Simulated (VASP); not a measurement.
# Gd (Fm-3m) in VASP: further runs

The runs below take Gd through single point, with PBE.

Program: VASP 6.6.1. These are calculated values, not measurements. Logs are shortened: lines on timing, memory, paths and dates and some standing lists are left out, and cuts for length are marked.

### 1 The cell of the first run

Symmetry: Fm-3m, No. 225, cubic system. Conventional cell: a = 4.720 Å, b = 4.720 Å, c = 4.720 Å, α = 90.00°, β = 90.00°, γ = 90.00°. Gd (site symmetry m-3m) has 12 Gd at 3.34 Å within 4.4 Å.

This isn't the form of Gd at room conditions, which is hcp.

### 2 Single point, PBE

Contents of INCAR:

```
SYSTEM = Gd
ALGO     = Normal         ! electronic algorithm
EDIFF    = 1E-6           ! SCF threshold, eV
ENCUT    = 600            ! plane-wave cutoff, eV
GGA      = PE             ! functional
GGA_COMPAT= .FALSE.      
ISIF     = 2              ! what is computed and relaxed
ISMEAR   = -1             ! smearing method
LASPH    = .TRUE.         ! aspherical terms in the spheres
LCHARG   = .FALSE.        ! write CHGCAR
LMAXMIX  = 6              ! l up to which the mixer works
LREAL    = .FALSE.        ! projectors in reciprocal space
LWAVE    = .FALSE.        ! write WAVECAR
NBANDS   = 15             ! bands
NELM     = 200            ! most SCF steps
PREC     = Accurate       ! precision mode
SIGMA    = 0.06122561905347299 ! smearing width, eV
```

Contents of KPOINTS:

```
k-points
0
G
  20 20 20
  0 0 0
```

Contents of POSCAR:

```
Gd
1.0
    0.0000000000      2.3598891071      2.3598891071
    2.3598891071      0.0000000000      2.3598891071
    2.3598891071      2.3598891071      0.0000000000
Gd
1
Direct
    0.0000000000      0.0000000000      0.0000000000
```

Potentials or basis: VASP PAW PBE potentials, release 64 (Gd).

Command:

```console
$ cat potpaw_PBE.64/Gd/POTCAR > POTCAR
$ mpirun -np 1 vasp_std > vasp.out
```

OUTCAR:

```text
SYSTEM = Gd
   EDIFF = 1E-6
   ENCUT = 600
   GGA = PE
   ISIF = 2
   ISMEAR = -1
   LASPH = .TRUE.
   LREAL = .FALSE.
   NELM = 200
   PREC = Accurate

 ion  position               nearest neighbor table
   1  0.000  0.000  0.000-

  LATTYP: Found a face centered cubic cell.
 ALAT       =     4.7197782142

  Lattice vectors:

 A1 = (   0.0000000000,   2.3598891071,   2.3598891071)
 A2 = (   2.3598891071,   0.0000000000,   2.3598891071)
 A3 = (   2.3598891071,   2.3598891071,   0.0000000000)

Analysis of symmetry for initial positions (statically):
=====================================================================
 Subroutine PRICEL returns:
 Original cell was already a primitive cell.

 Routine SETGRP: Setting up the symmetry group for a
 face centered cubic supercell.

 Subroutine GETGRP returns: Found 48 space group operations
 (whereof 48 operations were pure point group operations)
 out of a pool of 48 trial point group operations.

The static configuration has the point symmetry O_h .

Analysis of symmetry for dynamics (positions and initial velocities):
=====================================================================
 Subroutine PRICEL returns:
 Original cell was already a primitive cell.

 Routine SETGRP: Setting up the symmetry group for a
 face centered cubic supercell.

 Subroutine GETGRP returns: Found 48 space group operations
 (whereof 48 operations were pure point group operations)
 out of a pool of 48 trial point group operations.

The dynamic configuration has the point symmetry O_h .

 Subroutine INISYM returns: Found 48 space group operations
 (whereof 48 operations are pure point group operations),
 and found     1 'primitive' translations

----------------------------------------------------------------------------------------

                                     Primitive cell

  volume of cell :      26.2848

  direct lattice vectors                    reciprocal lattice vectors
     0.000000000  2.359889107  2.359889107    -0.211874362  0.211874362  0.211874362
     2.359889107  0.000000000  2.359889107     0.211874362 -0.211874362  0.211874362
     2.359889107  2.359889107  0.000000000     0.211874362  0.211874362 -0.211874362

  length of vectors
     3.337387181  3.337387181  3.337387181     0.366977161  0.366977161  0.366977161

  position of ions in fractional coordinates (direct lattice)
     0.000000000  0.000000000  0.000000000

  ion indices of the primitive-cell ions
   primitive index   ion index
                 1           1

----------------------------------------------------------------------------------------

 KPOINTS: k-points

Automatic generation of k-mesh.
 Grid dimensions read from file:
 generate k-points for:   20   20   20

 Generating k-lattice:

  Cartesian coordinates                     Fractional coordinates (reciprocal lattice)
    -0.010593718  0.010593718  0.010593718     0.050000000  0.000000000  0.000000000
     0.010593718 -0.010593718  0.010593718     0.000000000  0.050000000  0.000000000
     0.010593718  0.010593718 -0.010593718     0.000000000  0.000000000  0.050000000

  Length of vectors
     0.018348858  0.018348858  0.018348858

  Shift w.r.t. Gamma in fractional coordinates (k-lattice)
     0.000000000  0.000000000  0.000000000

 Subroutine IBZKPT returns following result:
 ===========================================

 Found    256 irreducible k-points:

 Following reciprocal coordinates:
            Coordinates               Weight
  0.000000  0.000000  0.000000      1.000000
  0.050000  0.000000  0.000000      8.000000
  0.100000  0.000000  0.000000      8.000000
  0.150000  0.000000  0.000000      8.000000
  0.200000  0.000000  0.000000      8.000000
  0.250000  0.000000  0.000000      8.000000
[... 16 lines left out ...]
 -0.400000  0.050000  0.000000     24.000000
 -0.350000  0.050000  0.000000     24.000000
 [... further k-points ...]
   k-points           NKPTS =    256   k-points in BZ     NKDIM =    256   number of bands    NBANDS=     15
   number of dos      NEDOS =    301   number of ions     NIONS =      1
   total plane-waves  NPLWV =  21952
   dimension x,y,z NGX =    28 NGY =   28 NGZ =   28
   dimension x,y,z NGXF=    56 NGYF=   56 NGZF=   56
   ions per type =               1
   NGX,Y,Z   is equivalent  to a cutoff of  13.95, 13.95, 13.95 a.u.
   NGXF,Y,Z  is equivalent  to a cutoff of  27.90, 27.90, 27.90 a.u.
 SYSTEM =  Gd
   PREC   = accura    normal or accurate (medium, high low for compatibility)
   ISTART =      0    job   : 0-new  1-cont  2-samecut
   ICHARG =      2    charge: 1-file 2-atom 10-const
   ISPIN  =      1    spin polarized calculation?
   LNONCOLLINEAR =      F non collinear calculations
   LSORBIT =      F    spin-orbit coupling
   LASPH  =      T    aspherical Exc in radial PAW
   ENCUT  =  600.0 eV  44.10 Ry    6.64 a.u.   6.67  6.67  6.67*2*pi/ulx,y,z
   NELM   =    200;   NELMIN=  2; NELMDL= -5     # of ELM steps
   EDIFF  = 0.1E-05   stopping-criterion for ELM
   LREAL  =      F    real-space projection
   EDIFFG = 0.1E-04   stopping-criterion for IOM
   NSW    =      0    number of steps for IOM
   IBRION =     -1    ionic relax: 0-MD 1-quasi-New 2-CG
   NFREE  =      0    steps in history (QN), initial steepest desc. (CG)
   ISIF   =      2    stress and relaxation
   ISYM   =      2    0-nonsym 1-usesym 2-fastsym
   POTIM  = 0.5000    time-step for ionic-motion
   TEBEG  =    0.0;   TEEND  =   0.0 temperature during run
   PSTRESS=    0.0 pullay stress
   NELECT =      18.0000    total number of electrons
   NUPDOWN=      -1.0000    fix difference up-down
   EMIN   =  10.00;   EMAX   =-10.00  energy-range for DOS
   EFERMI =   0.00;   METHOD = LEGACY
   ISMEAR =    -1;   SIGMA  =   0.06  broadening in eV -4-tet -1-fermi 0-gaus
   EFERMI_NEDOS =   21; number of points for ismear=-14 and -15
   IALGO  =     38    algorithm
   IMIX   =      4    mixing-type and parameters
     AMIX     =   0.40;   BMIX     =  1.00
     AMIX_MAG =   1.60;   BMIX_MAG =  1.00
  volume/ion in A,a.u.               =      26.28       177.38
  Fermi-wavevector in a.u.,A,eV,Ry     =   1.442992  2.726860 28.330423  2.082227
  Thomas-Fermi vector in A             =   2.561450
   LORBIT       =      0    0 simple, 1 ext, 2 COOP (PROOUT), +10 PAW based schemes
   GGA     = PE    functional components
   LHFCALC =     F    Hartree Fock is set to
   AEXX    =    0.0000 exact exchange contribution
   IVDW    =     0    specifies the selected vdW correction
   LEPSILON=     F    determine dielectric tensor
   LRPA    =     F    only Hartree local field effects (RPA)
 non-spin polarized calculation
  energy-cutoff  :      600.00
  volume of cell :       26.28
 maximum number of plane-waves:       899
   NGX = 13   NGY = 13   NGZ = 13

 number of electron      18.0000003 magnetization

 Free energy of the ion-electron system (eV)
  ---------------------------------------------------
  ext. energy  EPLUGINS =         0.00000000
  ---------------------------------------------------
  free energy    TOTEN  =        -4.41726507 eV

  energy without entropy =       -4.09446648  energy(sigma->0) =       -4.25586578

 E-fermi :   3.6622     XC(G=0): -11.0261

 val. band max:        3.6621224466   @ k =  -0.4000   0.4000   0.1000
 cond. band min:       3.6629526094   @ k =   0.4000   0.0500   0.0000
 fundamental gap:      0.0008301628
 Fermi energy:         3.6621763363

 k-point     1 :       0.0000    0.0000    0.0000
  band No.  band energies     occupation
      1     -38.4210      2.00000
      2     -15.6264      2.00000
      3     -15.6264      2.00000
      4     -15.6264      2.00000
      5      -0.6302      2.00000
      6       3.3243      1.99200
      7       3.5375      1.76906
      8       3.5375      1.76906
      9       3.5375      1.76906
     10       3.8324      0.11683
     11       3.8324      0.11683
     12       3.8324      0.11683
     13       6.4523      0.00000
     14       6.4523      0.00000
     15       6.4523      0.00000

 k-point     2 :       0.0500    0.0000    0.0000
  band No.  band energies     occupation
      1     -38.4163      2.00000
      2     -15.6725      2.00000
      3     -15.6316      2.00000
      4     -15.6316      2.00000
      5      -0.5339      2.00000
      6       3.3211      1.99241
      7       3.5338      1.78133
      8       3.5411      1.75685
      9       3.5411      1.75685
     10       3.8190      0.14326
     11       3.8190      0.14326
     12       3.8327      0.11635
     13       6.3789      0.00000
     14       6.5072      0.00000
     15       6.5072      0.00000

 k-point     3 :       0.1000    0.0000    0.0000
  band No.  band energies     occupation
      1     -38.4026      2.00000
      2     -15.8041      2.00000
      3     -15.6465      2.00000
      4     -15.6465      2.00000
      5      -0.2569      2.00000
      6       3.3131      1.99333
      7       3.5228      1.81385
      8       3.5516      1.71775
      9       3.5516      1.71774
     10       3.7838      0.24128
     11       3.7838      0.24128
     12       3.8334      0.11498
     13       6.1871      0.00000
     14       6.6520      0.00000
     15       6.6520      0.00000
[... 343 lines left out ...]
 k-point    23 :      -0.4000    0.0500    0.0000
  band No.  band energies     occupation
      1     -38.2357      2.00000
      2     -17.1558      2.00000
      3     -15.8603      2.00000
      4     -15.8134      2.00000
      5       1.9677      2.00000
      6       3.3380      1.99002
      7       3.5235      1.81194
      8       3.5269      1.80228
      9       3.6973      0.72099
     10       3.7692      0.29652
     11       3.7705      0.29128
     12       3.8312      0.11894
     13       6.0767      0.00000
     14       6.3209      0.00000
     15       6.4843      0.00000

 k-point    24 :      -0.3500    0.0500    0.0000
  band No.  band energies     occupation
      1     -38.2552      2.00000
      2     -17.0128      2.00000
      3     -15.8455      2.00000
      4     -15.7876      2.00000
      5       1.9009      2.00000
      6       3.3618      1.98531
      7       3.5349      1.77752
      8       3.5437      1.74764
      9       3.6390      1.18730
     10       3.7363      0.45924
     11       3.7397      0.43969
     12       3.8320      0.11749
     13       5.9513      0.00000
     14       6.3666      0.00000
     15       6.4778      0.00000

 [... further k-points ...]

------------------------ aborting loop because EDIFF is reached ----------------------------------------

  FORCE on cell =-STRESS in cart. coord.  units (eV):
  Direction    XX          YY          ZZ          XY          YZ          ZX
  --------------------------------------------------------------------------------------
  -------------------------------------------------------------------------------------
  Total        0.1983206      0.1983206      0.1983206     -0.0000000     -0.0000000      0.0000000
  in kB       12.0885338     12.0885338     12.0885338     -0.0000000     -0.0000000      0.0000000
  external PRESSURE =      12.0885338 kB  Pullay stress =       0.0000000 kB

 VOLUME and BASIS-vectors are now :
 -----------------------------------------------------------------------------
  energy-cutoff  :      600.00
  volume of cell :       26.28
      direct lattice vectors                 reciprocal lattice vectors
     0.000000000  2.359889107  2.359889107    -0.211874362  0.211874362  0.211874362
     2.359889107  0.000000000  2.359889107     0.211874362 -0.211874362  0.211874362
     2.359889107  2.359889107  0.000000000     0.211874362  0.211874362 -0.211874362

 POSITION                                       TOTAL-FORCE (eV/Angst)
 -----------------------------------------------------------------------------------
      0.00000      0.00000      0.00000         0.000000      0.000000     -0.000000
 -----------------------------------------------------------------------------------
    total drift:                               -0.000000     -0.000000     -0.000000

  FREE ENERGIE OF THE ION-ELECTRON SYSTEM (eV)
  ---------------------------------------------------
  free  energy   TOTEN  =        -4.4172650726 eV

  energy  without entropy=       -4.0944664847  energy(sigma->0) =       -4.25586578
```

Wall time 9.2 min (1 thread of Intel Xeon 8259CL, shared host); peak memory 0.29 GiB.

What came out:

```
Free energy            : -4.4173 eV
Pressure               : 1.2 GPa
Band gap on the k mesh : zero (bands 9 and 10 overlap by 0.13 eV)
```

Levels at points of the mesh, in eV from the Fermi level:
| k point | band 7 | band 8 | band 9 | band 10 | band 11 | band 12 |
| --- | --- | --- | --- | --- | --- | --- |
| (0.00, 0.00, 0.00) | -0.12 | -0.12 | -0.12 | 0.17 | 0.17 | 0.17 |
| (0.50, 0.00, 0.00) | -0.15 | -0.15 | 0.06 | 0.13 | 0.13 | 0.18 |
| (0.50, 0.50, 0.00) | -0.12 | -0.09 | -0.09 | -0.02 | 0.09 | 0.09 |

Caveat: spin-orbit coupling is left out, which moves the levels of the heavy elements; the run has no spin polarisation; semilocal functionals describe open f shells poorly, which spoils levels, moments and volumes.

(Continued in part 2 of 2.)
